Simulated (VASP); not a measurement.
# TiNi (Pm-3m) in VASP: notebook

The runs below take TiNi through single point, relaxation of cell and atoms, with r2SCAN.

All numbers are computed with VASP 6.6.1; they aren't measurements. Logs are shortened: lines on timing, memory, paths and dates and some standing lists are left out, and cuts for length are marked.

### 1 The cell of the first run

Symmetry: Pm-3m, No. 221, cubic system. The conventional cell has a = 2.988 Å, b = 2.988 Å, c = 2.988 Å, α = 90.00°, β = 90.00°, γ = 90.00°. Ni (site symmetry m-3m) has 8 Ti at 2.59 Å and 6 Ni at 2.99 Å within 3.4 Å. Ti (site symmetry m-3m) has 8 Ni at 2.59 Å and 6 Ti at 2.99 Å within 3.4 Å.

### 2 Single point, r2SCAN

Input file POSCAR:

```
TiNi
1.0
    2.9880493512      0.0000000000      0.0000000000
    0.0000000000      2.9880493512      0.0000000000
    0.0000000000      0.0000000000      2.9880493512
Ni Ti
1 1
Direct
    0.0000000000      0.0000000000      0.0000000000
    0.5000000000      0.5000000000      0.5000000000
```

Input file INCAR.step1:

```
SYSTEM = TiNi
ALGO = Normal
EDIFF = 1E-4
ENCUT = 520
GGA = PE
ISMEAR = 1
LASPH = .TRUE.
LCHARG = .FALSE.
LREAL = .FALSE.
LWAVE = .TRUE.
NBANDS = 18
NELM = 60
PREC = Accurate
SIGMA = 0.1
```

Input file INCAR.step2:

```
SYSTEM = TiNi
ALGO = Normal
EDIFF = 1E-6
ENCUT = 520
ISIF = 2
ISMEAR = 1
ISTART = 1
LASPH = .TRUE.
LCHARG = .TRUE.
LELF = .TRUE.
LMIXTAU = .TRUE.
LREAL = .FALSE.
LVHAR = .TRUE.
LWAVE = .FALSE.
METAGGA = R2SCAN
NBANDS = 18
NELM = 60
PREC = Accurate
SIGMA = 0.1
```

Input file KPOINTS:

```
k-points
0
G
  16 16 16
  0 0 0
```

Potentials or basis: VASP PAW PBE potentials, release 64 (Ni, Ti_sv).

Command:

```
cat potpaw_PBE.64/Ni/POTCAR potpaw_PBE.64/Ti_sv/POTCAR > POTCAR
cp INCAR.step1 INCAR
mpirun -np 1 vasp_std > vasp.out
cp INCAR.step2 INCAR
mpirun -np 1 vasp_std > vasp.out
```

OUTCAR:

```text
SYSTEM = TiNi
   EDIFF = 1E-6
   ENCUT = 520
   ISIF = 2
   ISMEAR = 1
   ISTART = 1
   LASPH = .TRUE.
   LREAL = .FALSE.
   METAGGA = R2SCAN
   NELM = 60
   PREC = Accurate

 ion  position               nearest neighbor table
   1  0.000  0.000  0.000-   2 2.59   2 2.59   2 2.59   2 2.59   2 2.59   2 2.59   2 2.59   2 2.59

   2  0.500  0.500  0.500-   1 2.59   1 2.59   1 2.59   1 2.59   1 2.59   1 2.59   1 2.59   1 2.59

  LATTYP: Found a simple cubic cell.
 ALAT       =     2.9880493512

  Lattice vectors:

 A1 = (   2.9880493512,   0.0000000000,   0.0000000000)
 A2 = (   0.0000000000,   2.9880493512,   0.0000000000)
 A3 = (   0.0000000000,   0.0000000000,   2.9880493512)

Analysis of symmetry for initial positions (statically):
=====================================================================
 Subroutine PRICEL returns:
 Original cell was already a primitive cell.

 Routine SETGRP: Setting up the symmetry group for a
 simple cubic supercell.

 Subroutine GETGRP returns: Found 48 space group operations
 (whereof 48 operations were pure point group operations)
 out of a pool of 48 trial point group operations.

The static configuration has the point symmetry O_h .

Analysis of symmetry for dynamics (positions and initial velocities):
=====================================================================
 Subroutine PRICEL returns:
 Original cell was already a primitive cell.

 Routine SETGRP: Setting up the symmetry group for a
 simple cubic supercell.

 Subroutine GETGRP returns: Found 48 space group operations
 (whereof 48 operations were pure point group operations)
 out of a pool of 48 trial point group operations.

The dynamic configuration has the point symmetry O_h .

 Subroutine INISYM returns: Found 48 space group operations
 (whereof 48 operations are pure point group operations),
 and found     1 'primitive' translations

----------------------------------------------------------------------------------------

                                     Primitive cell

  volume of cell :      26.6786

  direct lattice vectors                    reciprocal lattice vectors
     2.988049351  0.000000000  0.000000000     0.334666494  0.000000000  0.000000000
     0.000000000  2.988049351  0.000000000     0.000000000  0.334666494  0.000000000
     0.000000000  0.000000000  2.988049351     0.000000000  0.000000000  0.334666494

  length of vectors
     2.988049351  2.988049351  2.988049351     0.334666494  0.334666494  0.334666494

  position of ions in fractional coordinates (direct lattice)
     0.000000000  0.000000000  0.000000000
     0.500000000  0.500000000  0.500000000

  ion indices of the primitive-cell ions
   primitive index   ion index
                 1           1
                 2           2

----------------------------------------------------------------------------------------

 KPOINTS: k-points

Automatic generation of k-mesh.
 Grid dimensions read from file:
 generate k-points for:   16   16   16

 Generating k-lattice:

  Cartesian coordinates                     Fractional coordinates (reciprocal lattice)
     0.020916656  0.000000000  0.000000000     0.062500000  0.000000000  0.000000000
     0.000000000  0.020916656  0.000000000     0.000000000  0.062500000  0.000000000
     0.000000000  0.000000000  0.020916656     0.000000000  0.000000000  0.062500000

  Length of vectors
     0.020916656  0.020916656  0.020916656

  Shift w.r.t. Gamma in fractional coordinates (k-lattice)
     0.000000000  0.000000000  0.000000000

 Subroutine IBZKPT returns following result:
 ===========================================

 Found    165 irreducible k-points:

 Following reciprocal coordinates:
            Coordinates               Weight
  0.000000  0.000000  0.000000      1.000000
  0.062500  0.000000  0.000000      6.000000
  0.125000  0.000000  0.000000      6.000000
  0.187500  0.000000  0.000000      6.000000
  0.250000  0.000000  0.000000      6.000000
  0.312500  0.000000  0.000000      6.000000
[... 16 lines left out ...]
  0.437500  0.125000  0.000000     24.000000
  0.500000  0.125000  0.000000     12.000000
 [... further k-points ...]
   k-points           NKPTS =    165   k-points in BZ     NKDIM =    165   number of bands    NBANDS=     18
   number of dos      NEDOS =    301   number of ions     NIONS =      2
   total plane-waves  NPLWV =  13824
   dimension x,y,z NGX =    24 NGY =   24 NGZ =   24
   dimension x,y,z NGXF=    48 NGYF=   48 NGZF=   48
   ions per type =               1   1
   NGX,Y,Z   is equivalent  to a cutoff of  13.35, 13.35, 13.35 a.u.
   NGXF,Y,Z  is equivalent  to a cutoff of  26.71, 26.71, 26.71 a.u.
 SYSTEM =  TiNi
   PREC   = accura    normal or accurate (medium, high low for compatibility)
   ISTART =      1    job   : 0-new  1-cont  2-samecut
   ICHARG =      0    charge: 1-file 2-atom 10-const
   ISPIN  =      1    spin polarized calculation?
   LNONCOLLINEAR =      F non collinear calculations
   LSORBIT =      F    spin-orbit coupling
   LASPH  =      T    aspherical Exc in radial PAW
   ENCUT  =  520.0 eV  38.22 Ry    6.18 a.u.   5.56  5.56  5.56*2*pi/ulx,y,z
   NELM   =     60;   NELMIN=  2; NELMDL=  0     # of ELM steps
   EDIFF  = 0.1E-05   stopping-criterion for ELM
   LREAL  =      F    real-space projection
   EDIFFG = 0.1E-04   stopping-criterion for IOM
   NSW    =      0    number of steps for IOM
   IBRION =     -1    ionic relax: 0-MD 1-quasi-New 2-CG
   NFREE  =      0    steps in history (QN), initial steepest desc. (CG)
   ISIF   =      2    stress and relaxation
   ISYM   =      2    0-nonsym 1-usesym 2-fastsym
   POTIM  = 0.5000    time-step for ionic-motion
   TEBEG  =    0.0;   TEEND  =   0.0 temperature during run
   PSTRESS=    0.0 pullay stress
   NELECT =      22.0000    total number of electrons
   NUPDOWN=      -1.0000    fix difference up-down
   EMIN   =  10.00;   EMAX   =-10.00  energy-range for DOS
   EFERMI =   0.00;   METHOD = LEGACY
   ISMEAR =     1;   SIGMA  =   0.10  broadening in eV -4-tet -1-fermi 0-gaus
   EFERMI_NEDOS =   21; number of points for ismear=-14 and -15
   IALGO  =     38    algorithm
   IMIX   =      4    mixing-type and parameters
     AMIX     =   0.40;   BMIX     =  1.00
     AMIX_MAG =   1.60;   BMIX_MAG =  1.00
  volume/ion in A,a.u.               =      13.34        90.02
  Fermi-wavevector in a.u.,A,eV,Ry     =   1.535187  2.901083 32.066200  2.356799
  Thomas-Fermi vector in A             =   2.642011
   LORBIT       =      0    0 simple, 1 ext, 2 COOP (PROOUT), +10 PAW based schemes
   METAGGA = R2SCAN    functional components
   LHFCALC =     F    Hartree Fock is set to
   AEXX    =    0.0000 exact exchange contribution
   IVDW    =     0    specifies the selected vdW correction
   LEPSILON=     F    determine dielectric tensor
   LRPA    =     F    only Hartree local field effects (RPA)
 non-spin polarized calculation
 Methfessel and Paxton  Order N= 1 SIGMA  =   0.10
  energy-cutoff  :      520.00
  volume of cell :       26.68
 maximum number of plane-waves:       739
 NGX is ok and might be reduce to    24
   NGX = 11   NGY = 11   NGZ = 11

 number of electron      21.9999986 magnetization

 Free energy of the ion-electron system (eV)
  ---------------------------------------------------
  ext. energy  EPLUGINS =         0.00000000
  ---------------------------------------------------
  free energy    TOTEN  =       -25.57690286 eV

  energy without entropy =      -25.57776570  energy(sigma->0) =      -25.57719048

 E-fermi :   9.6287     XC(G=0): -13.5582

 val. band max:        9.6164966265   @ k =   0.5000   0.2500   0.2500
 cond. band min:       9.6304708383   @ k =   0.3125   0.3125   0.0625
 fundamental gap:      0.0139742118
 Fermi energy:         9.6286989684

 k-point     1 :       0.0000    0.0000    0.0000
  band No.  band energies     occupation
      1     -50.0197      2.00000
      2     -25.0665      2.00000
      3     -25.0665      2.00000
      4     -25.0665      2.00000
      5       1.3231      2.00000
      6       5.5319      2.00000
[... 10 lines left out ...]
     17      18.6530      0.00000
     18      18.6530      0.00000

 k-point     2 :       0.0625    0.0000    0.0000
  band No.  band energies     occupation
      1     -50.0185      2.00000
      2     -25.0784      2.00000
      3     -25.0656      2.00000
      4     -25.0656      2.00000
      5       1.4029      2.00000
      6       5.5637      2.00000
[... 10 lines left out ...]
     17      18.8400      0.00000
     18      18.8400      0.00000

 k-point     3 :       0.1250    0.0000    0.0000
  band No.  band energies     occupation
      1     -50.0149      2.00000
      2     -25.1121      2.00000
      3     -25.0630      2.00000
      4     -25.0630      2.00000
      5       1.6394      2.00000
      6       5.6526      2.00000
[... 10 lines left out ...]
     17      19.3623      0.00000
     18      19.3623      0.00000

 k-point     4 :       0.1875    0.0000    0.0000
  band No.  band energies     occupation
      1     -50.0097      2.00000
      2     -25.1622      2.00000
      3     -25.0591      2.00000
      4     -25.0591      2.00000
      5       2.0232      2.00000
      6       5.7786      2.00000
[... 375 lines left out ...]
      4     -25.0419      2.00000
      5       4.0510      2.00000
      6       6.0445      2.00000
[... 10 lines left out ...]
     17      21.0384      0.00000
     18      23.6175      0.00000

 k-point    23 :       0.4375    0.1250    0.0000
  band No.  band energies     occupation
      1     -49.9841      2.00000
      2     -25.3541      2.00000
      3     -25.0854      2.00000
      4     -25.0392      2.00000
      5       4.6817      2.00000
      6       5.8598      2.00000
[... 10 lines left out ...]
     17      21.7462      0.00000
     18      24.1553      0.00000

 k-point    24 :       0.5000    0.1250    0.0000
  band No.  band energies     occupation
      1     -49.9828      2.00000
      2     -25.3653      2.00000
      3     -25.0844      2.00000
      4     -25.0383      2.00000
      5       5.0543      2.00000
      6       5.6510      2.00000
[... 10 lines left out ...]
     17      22.0786      0.00000
     18      23.9789      0.00000

 [... further k-points ...]

------------------------ aborting loop because EDIFF is reached ----------------------------------------

  FORCE on cell =-STRESS in cart. coord.  units (eV):
  Direction    XX          YY          ZZ          XY          YZ          ZX
  --------------------------------------------------------------------------------------
  -------------------------------------------------------------------------------------
  Total        0.0799722      0.0799722      0.0799722      0.0000000     -0.0000000     -0.0000000
  in kB        4.8027121      4.8027121      4.8027121      0.0000000     -0.0000000     -0.0000000
  external PRESSURE =       4.8027121 kB  Pullay stress =       0.0000000 kB

 VOLUME and BASIS-vectors are now :
 -----------------------------------------------------------------------------
  energy-cutoff  :      520.00
  volume of cell :       26.68
      direct lattice vectors                 reciprocal lattice vectors
     2.988049351  0.000000000  0.000000000     0.334666494  0.000000000  0.000000000
     0.000000000  2.988049351  0.000000000     0.000000000  0.334666494  0.000000000
     0.000000000  0.000000000  2.988049351     0.000000000  0.000000000  0.334666494

 POSITION                                       TOTAL-FORCE (eV/Angst)
 -----------------------------------------------------------------------------------
      0.00000      0.00000      0.00000         0.000000      0.000000      0.000000
      1.49402      1.49402      1.49402         0.000000      0.000000      0.000000
 -----------------------------------------------------------------------------------
    total drift:                                0.000000      0.000000     -0.000000

  FREE ENERGIE OF THE ION-ELECTRON SYSTEM (eV)
  ---------------------------------------------------
  free  energy   TOTEN  =       -25.5769028626 eV

  energy  without entropy=      -25.5777657030  energy(sigma->0) =      -25.57719048
```

Run time: 7.5 min. Hardware: 1 thread of Intel Xeon 8259CL, shared host; peak memory 0.21 GiB.

Results:

| Quantity | Value |
| --- | --- |
| Free energy | -25.5769 eV |
| Pressure | 0.5 GPa |
| Band gap on the k mesh | zero (band 11 reaches 10.12 eV, above the bottom of band 12 at 8.29 eV) |

Caveat: the PAW data sets were made with another functional, which shifts forces and pressure a little.

### 3 Relaxation of cell and atoms, r2SCAN

This run uses another cell than the first one, of 13.64 Å³/atom, 1.022 times its volume.

Input file POSCAR:

```
TiNi
1.0
    3.0100000000      0.0000000000      0.0000000000
    0.0000000000      3.0100000000      0.0000000000
    0.0000000000      0.0000000000      3.0100000000
Ni Ti
1 1
Direct
    0.0000000000      0.0000000000      0.0000000000
    0.5000000000      0.5000000000      0.5000000000
```

Input file INCAR.step1:

```
ALGO = Normal ; EDIFF = 1E-4
ENCUT = 600 ; GGA = PE
ISMEAR = 1 ; LASPH = True
LCHARG = False ; LREAL = False
LWAVE = True ; NELM = 80
PREC = Accurate ; SIGMA = 0.1
```

Input file INCAR.step2:

```
ALGO = Normal ; EDIFF = 1E-7
EDIFFG = -0.01 ; ENCUT = 600
IBRION = 2 ; ISIF = 3
ISMEAR = 1 ; ISTART = 1
LASPH = True ; LCHARG = False
LMIXTAU = True ; LREAL = False
LWAVE = False ; METAGGA = R2SCAN
NELM = 80 ; NSW = 80
PREC = Accurate ; SIGMA = 0.1
```

Input file KPOINTS:

```
k-points
0
Gamma
  16 16 16
```

Potentials or basis: VASP PAW PBE potentials, release 64 (Ni, Ti_sv).

Command:

```
cat potpaw_PBE.64/Ni/POTCAR potpaw_PBE.64/Ti_sv/POTCAR > POTCAR
cp INCAR.step1 INCAR
mpirun -np 1 vasp_std > vasp.out
cp INCAR.step2 INCAR
mpirun -np 1 vasp_std > vasp.out
```

Wall time 16 min (1 thread of Intel Xeon 8259CL, shared host); peak memory 0.23 GiB.

Results (log left out):

```yaml
Free_energy: -25.5777 eV
Relaxed_volume: 13.37 Å³/atom
Relaxed_cell: a = 2.991 Å, b = 2.991 Å, c = 2.991 Å, α = 90.00°, β = 90.00°, γ = 90.00°
Space_group_after_relaxing_to_0.05_Å: Pm-3m (No. 221)
Energy_gained_by_relaxing: 2.7 meV/atom
Ionic_steps: 3
Pressure_after_relaxing: 0.0 GPa
Band_gap_on_the_k_mesh: zero (band 11 reaches 10.09 eV, above the bottom of band 12 at 8.26 eV)
```

The path:
```csv
step,energy change (eV),largest force (eV/Å),pressure (GPa),volume (Å³)
1,0.0000,0.0000,-3.30,27.27
2,0.0013,0.0000,3.90,26.18
3,-0.0054,0.0000,0.01,26.75
```

Final structure:
```
CELL_PARAMETERS angstrom
2.99062 0.00000 0.00000
0.00000 2.99062 0.00000
0.00000 0.00000 2.99062
ATOMIC_POSITIONS crystal
Ni 0.00000 0.00000 0.00000
Ti 0.50000 0.50000 0.50000
```

Levels at points of the mesh, in eV from the Fermi level:
```tsv
k point	band 8	band 9	band 10	band 11	band 12	band 13	band 14	band 15
(0.00, 0.00, 0.00)	-2.11	-2.11	-2.11	0.49	0.49	2.66	2.66	2.66
(0.50, 0.00, 0.00)	-2.23	-2.23	-1.80	-0.71	-0.68	0.65	0.65	2.31
(0.50, 0.50, 0.00)	-2.90	-1.36	-0.79	0.29	0.29	0.97	2.34	2.34
(0.50, 0.50, 0.50)	-2.33	-2.33	-2.33	-1.34	-1.34	3.29	3.29	6.57
```

Caveat: the PAW data sets were made with another functional, which shifts forces and pressure a little.
